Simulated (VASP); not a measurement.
A run of VASP 6.6.1:

Contents of POSCAR:

```
C
1.0
    2.4551589998      0.0000000000      0.0000000000
   -1.2275794999      2.1262300641      0.0000000000
    0.0000000000      0.0000000000     23.8000000000
C
2
Direct
    0.3333333333      0.6666666667      0.2941176471
    0.6666666667      0.3333333333      0.2941176471
```

INCAR.step1

```
PREC = Accurate
ENCUT = 580
ISMEAR = 0
SIGMA = 0.03
LREAL = False
LASPH = True
NELM = 120
LDIPOL = True
IDIPOL = 3
DIPOL = 0.5 0.5 0.294
NBANDS = 11
GGA = PE
ALGO = Normal
EDIFF = 1E-5
LWAVE = True
LCHARG = False
GGA_COMPAT = False
NELMDL = -8
```

File INCAR.step2:

```
PREC = Accurate
ENCUT = 580
EDIFF = 1E-6
ISMEAR = 0
SIGMA = 0.03
LREAL = False
LASPH = True
NELM = 120
ALGO = Normal
ISIF = 2
LWAVE = False
LCHARG = False
LDIPOL = True
IDIPOL = 3
DIPOL = 0.5 0.5 0.294
METAGGA = R2SCAN
LMIXTAU = True
LUSE_VDW = True
IVDW_NL = 2
BPARAM = 11.95
CPARAM = 0.0093
NBANDS = 11
ISTART = 1
GGA_COMPAT = False
```

File KPOINTS:

```
regular mesh
0
Gamma
  18 18 1
```

Potentials or basis: VASP PAW PBE potentials, release 64 (C).

Command:

```bash
$ cat potpaw_PBE.64/C/POTCAR > POTCAR
$ cp INCAR.step1 INCAR
$ mpirun -np 1 vasp_std > vasp.out
$ cp INCAR.step2 INCAR
$ mpirun -np 1 vasp_std > vasp.out
```

Hardware: 1 thread of Intel(R) Xeon(R) Processor (Emerald Rapids), on a shared host.

Q: How long does it take, and how much memory?

A: Wall time 6.5 min on 1 thread of Intel(R) Xeon(R) Processor (Emerald Rapids), on a shared host, peak memory 0.57 GiB. Counts: k points 37.
